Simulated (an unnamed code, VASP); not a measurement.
Hf2Ti2Ge3: VASP beside the unnamed code

```
Hf Ti Ge
1.0
     4.69384    0.00000    0.00000
    -2.34692    4.06499    0.00000
     0.00000    0.00000   10.39627
Hf Ti Ge
2 2 3
Direct
  0.66667 0.33333 0.00000
  0.66667 0.33333 0.50000
  0.00000 0.00000 0.50000
  0.33333 0.66667 0.00000
  0.33333 0.66667 0.50000
  0.66667 0.33333 0.24923
  0.66667 0.33333 0.75077
```

Alike in both runs: functional PBE; k mesh 5 × 5 × 2; occupations gaussian, width 0.2 eV; no spin polarisation.

The unnamed code relaxed the structure, and its values are those at the end. VASP's run is a single point on that final structure, the one shown.

|  | VASP | unnamed code |
| --- | --- | --- |
| version | VASP 6.6.1 | unnamed code |
| potentials or method | VASP PAW PBE potentials, release 64 (Hf_pv, Ti_sv, Ge_d) | scalar-relativistic, plane waves, PAW |
| plane-wave cutoff (eV) | 620 | 420 |
| valence electrons in the cell | 86 | 118 |

|  | VASP | unnamed code | unnamed code less VASP |
| --- | --- | --- | --- |
| gap on the k mesh at the Fermi level (eV) | none | none | - |
| pressure (GPa) | 0.0 | 0.1 | +0.04 |
| rms of the force components (eV/Å) | 0.006 | 0.000 | -0.0057 |

A gap of «none» marks a metal or a gap that the smearing closes. VASP's potentials hold 86 valence electrons a cell and the unnamed code's 118, so a difference there can come from the potentials and not from the codes.

Spin-orbit coupling is off throughout.

Run times:

- unnamed code: 97 s of wall time on 1 thread of an Intel Xeon Platinum 8488C (Sapphire Rapids), started by `dft run input.yaml --threads 1 --pin off --max-ram 2560MiB --backend cpu --events-out ev --progress --plain --runs-dir out`.

Each time is that of a single run on a host shared with other jobs, which can slow it. The unnamed code's time covers its whole relaxation, of 11 steps. The unnamed code was a development build. These times show the scale of the cost.
